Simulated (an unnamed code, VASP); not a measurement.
# Two plane-wave programs on Si24H8Cl

```
Si H Cl
1.0
     7.68059    7.68059    0.00000
    -7.68059    7.68059    0.00000
     0.00000    0.00000   23.42765
Si H Cl
48 16 2
Direct
  0.70474 0.29682 0.41818
  0.80751 0.69979 0.41568
  0.05104 0.94836 0.43088
  0.30057 0.19999 0.41879
  0.95224 0.54824 0.44567
  0.20408 0.80175 0.43075
  0.44946 0.04721 0.44183
  0.55245 0.45093 0.44415
  0.87659 0.36773 0.37739
  0.87763 0.87836 0.37921
  0.12604 0.12544 0.37619
  0.37045 0.37819 0.37753
  0.12975 0.62495 0.37683
  0.37236 0.87354 0.37551
  0.62548 0.13214 0.37668
  0.62170 0.62341 0.37832
  0.99643 0.25274 0.31823
  0.99976 0.74825 0.31786
  0.25078 0.00089 0.31946
  0.49935 0.24817 0.31891
  0.24798 0.50061 0.31833
  0.49698 0.75372 0.31886
  0.74772 0.00409 0.31821
  0.75153 0.50132 0.31954
  0.87481 0.12036 0.26193
  0.87196 0.62464 0.26068
  0.12450 0.87572 0.25993
  0.37767 0.12415 0.25945
  0.13161 0.37580 0.26293
  0.37256 0.62326 0.26277
  0.62660 0.87817 0.26168
  0.62760 0.37379 0.26232
  0.75351 0.25347 0.20363
  0.75446 0.75289 0.20174
  0.99941 0.00437 0.20196
  0.25299 0.24540 0.20251
  0.00665 0.49914 0.20585
  0.25009 0.74655 0.20591
  0.50104 0.00209 0.20468
  0.50090 0.50150 0.20464
  0.87500 0.37500 0.14551
  0.87500 0.87500 0.14551
  0.12500 0.12500 0.14551
  0.37500 0.37500 0.14551
  0.12500 0.62500 0.14551
  0.37500 0.87500 0.14551
  0.62500 0.12500 0.14551
  0.62500 0.62500 0.14551
  0.95163 0.29837 0.10671
  0.79837 0.45163 0.10671
  0.95163 0.79837 0.10671
  0.79837 0.95163 0.10671
  0.20163 0.04837 0.10671
  0.04837 0.20163 0.10671
  0.45163 0.29837 0.10671
  0.29837 0.45163 0.10671
  0.20163 0.54837 0.10671
  0.04837 0.70163 0.10671
  0.45163 0.79837 0.10671
  0.29837 0.95163 0.10671
  0.70163 0.04837 0.10671
  0.54837 0.20163 0.10671
  0.70163 0.54837 0.10671
  0.54837 0.70163 0.10671
  0.24654 0.74890 0.51689
  0.00227 0.00074 0.51727
```

Alike in both runs: task single point; functional PBE; dispersion D3(BJ); k mesh 1 × 1 × 1; occupations gaussian, width 0.03 eV; no spin polarisation.

|  | VASP | unnamed code |
| --- | --- | --- |
| version | VASP 6.6.1 | unnamed code |
| potentials or method | VASP PAW PBE potentials, release 64 (Si, H, Cl) | scalar-relativistic, plane waves, PAW |
| plane-wave cutoff (eV) | 400 | 420 |
| valence electrons in the cell | 222 | 222 |

|  | VASP | unnamed code | unnamed code less VASP |
| --- | --- | --- | --- |
| rms of the force components (eV/Å) | 0.540 | 0.539 | -0.0009 |

Atom by atom the forces differ by 0.005 eV/Å (rms over components).

How long it took:

|  | VASP | unnamed code |
| --- | --- | --- |
| wall time | not given | 2.1 s |
| run on | 1 core | 4 threads |
| processor | virtual AMD Turin | AMD EPYC 7R13 (Zen 3) |
| GPUs | none | 1 NVIDIA H100 GPU |
| launch command | `mpirun -np 1 vasp_gam > vasp.out` | not recorded |

Each run was timed once on a host shared with other jobs, which can slow it. A time includes anything else that the run computed. The unnamed code was a development build.
